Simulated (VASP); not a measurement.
Wanted: the native input for a VASP 6.6.1 run.

```yaml
Task: single point
Functional: LDA
Potentials_or_basis: VASP PAW LDA potentials, release 64 (Cr_pv, N)
Cutoff: 600 eV
k_mesh: 7 × 7 × 7
Occupations: gaussian, width 0.05 eV
Spin: collinear spin, ferrimagnetic start
Starting_moments: "[3.0, 3.0, -0.28, -0.28] μB"
Fixed_moment: 6 μB
Hubbard_terms: Cr d U = 1.0 eV
Dipole_correction: no
Further_INCAR_settings: ALGO = Normal; EDIFF = 1e-06; NBANDS = 29
```

The structure of CrN lies in POSCAR:

```
CrN
1.0
    2.8962474700      0.0000000000      0.0000000000
   -1.4481237300      2.5082238800      2.8265940400
    0.0000000000      0.0000000000      5.6531880800
Cr N
2 2
Direct
    0.0000000000      0.0000000000      0.0000000000
    0.0000000000      0.0000000000      0.5000000000
    0.6666666667      0.3333333333      0.0833333333
    0.6666666667      0.3333333333      0.5833333333
```

The input as run:

INCAR

```
SYSTEM = CrN
ALGO     = Normal         ! electronic algorithm
EDIFF    = 1E-6           ! SCF threshold, eV
ENCUT    = 600            ! plane-wave cutoff, eV
GGA      = CA             ! functional
GGA_COMPAT= .FALSE.      
ISIF     = 2              ! what is computed and relaxed
ISMEAR   = 0              ! smearing method
ISPIN    = 2              ! spin polarisation
LASPH    = .TRUE.         ! aspherical terms in the spheres
LCHARG   = .FALSE.        ! write CHGCAR
LDAU     = .TRUE.         ! DFT+U
LDAUJ    = 0 0          
LDAUL    = 2 -1           ! shell
LDAUPRINT= 1            
LDAUTYPE = 2            
LDAUU    = 1 0            ! U, eV
LMAXMIX  = 4              ! l up to which the mixer works
LORBIT   = 11             ! projections on sites
LREAL    = .FALSE.        ! projectors in reciprocal space
LWAVE    = .FALSE.        ! write WAVECAR
MAGMOM   = 3 3 -0.28 -0.28 ! initial moments
NBANDS   = 29             ! bands
NELM     = 200            ! most SCF steps
NUPDOWN  = 6.0            ! fixed moment
PREC     = Accurate       ! precision mode
SIGMA    = 0.05           ! smearing width, eV
```

KPOINTS

```
k-points
0
G
  7 7 7
  0 0 0
```

Potentials or basis: VASP PAW LDA potentials, release 64 (Cr_pv, N).

Command:

```sh
$ cat potpaw_LDA.64/Cr_pv/POTCAR potpaw_LDA.64/N/POTCAR > POTCAR
$ mpirun -np 1 vasp_std > vasp.out
```

It gave:

The pressure is -26.9 GPa and the net moment is 6.00 μB per cell. The site moments are Cr +3.04; N -0.20 μB and the valence electrons inside the program's atomic spheres are Cr 10.64; N 3.56.

Caveat: the stress differs along the axes, from -45 to -18 GPa; the total moment is fixed, so each spin has its own Fermi level and the state may be an excited one.

Wall time 7.2 min on 1 thread of Oxide Virtual Turin-like Processor (shared host), peak memory 0.23 GiB.
